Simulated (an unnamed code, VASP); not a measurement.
**InSe in VASP and in the unnamed code**

File INCAR:

```
ALGO = Normal
EDIFF = 1E-6
EDIFFG = -0.04
ENCUT = 600
GGA = PE
IBRION = 2
ISIF = 3
ISMEAR = 0
LASPH = T
LCHARG = F
LREAL = F
LWAVE = F
NELM = 100
NSW = 90
PREC = Accurate
SIGMA = 0.1
```

Contents of KPOINTS:

```
k-points
0
Gamma
  4 4 4
```

POSCAR

```
InSe
1.0
    4.0195240465      0.0000000000      0.0000000000
    0.0000000000      4.0195240465      0.0000000000
    0.0000000000      0.0000000000      4.0195240465
In Se
1 1
Direct
    0.0000000000      0.0000000000      0.0000000000
    0.5000000000      0.5000000000      0.5000000000
```

Input for the unnamed code:

```yaml
crystal:
  lattice:
    - [4.0195240465, 0.0, 0.0]
    - [0.0, 4.0195240465, 0.0]
    - [0.0, 0.0, 4.0195240465]
  atoms:
    - { symbol: In, position: [0.0, 0.0, 0.0] }
    - { symbol: Se, position: [0.5, 0.5, 0.5] }
basis:
  ecutwfc: 420
kpoints:
  mp_grid: { grid: [4, 4, 4] }
hamiltonian:
  xc: pbe
scf:
  occupations: { method: gaussian, width: 0.1 }
  lower_state_search: "off"
output:
  forces: true
  stress: true
  eigenvalues: true
relax:
  adjacent_minimum: "off"
  f_tol: 0.04
  max_steps: 70
  cell: { stress_tol: 0.4 }
```

Alike in both runs: task relaxation of cell and atoms; functional PBE; k mesh 4 × 4 × 4; occupations gaussian, width 0.1 eV; no spin polarisation.

|  | VASP | unnamed code |
| --- | --- | --- |
| version | VASP 6.6.1 | unnamed code |
| potentials or method | VASP PAW PBE potentials, release 64 (In_d, Se), cutoff 600 eV | scalar-relativistic, plane waves, PAW |
| valence electrons in the cell | 19 | 29 |

The unnamed code gave:

* gap on the k mesh at the Fermi level, each at its own relaxed structure (eV): none
* relaxed volume (Å³/atom): 24.99
* relaxed length of the cell vector where the two differ most in proportion (Å): 3.683

**Question.** Estimate VASP's values.

**Answer.** gap on the k mesh at the Fermi level, each at its own relaxed structure (eV): none; relaxed volume (Å³/atom): 24.86; relaxed length of the cell vector where the two differ most in proportion (Å): 3.677.

A gap of «none» marks a metal or a gap that the smearing closes. VASP's potentials hold 19 valence electrons a cell and the unnamed code's 29, so a difference there can come from the potentials and not from the codes.

The k mesh is coarse, so the values compare programs but aren't converged. Noted on VASP's run: the volume moved by over 15 %.

Cost of the runs:

|  | VASP | unnamed code |
| --- | --- | --- |
| wall time | not given | 5.5 s |
| run on | 1 core | 1 thread |
| processor | Intel Xeon 6975P-C (Granite Rapids) | Intel Xeon Platinum 8488C (Sapphire Rapids) |
| launch command | `mpirun -np 1 vasp_std > vasp.out` | `dft run input.yaml --threads 1 --pin off --max-ram 2560MiB --backend cpu --events-out ev --progress --plain --runs-dir out` |

Each run was timed once on a host shared with other jobs, which can slow it. The unnamed code's time covers its whole relaxation, of 5 steps. The unnamed code was a development build.
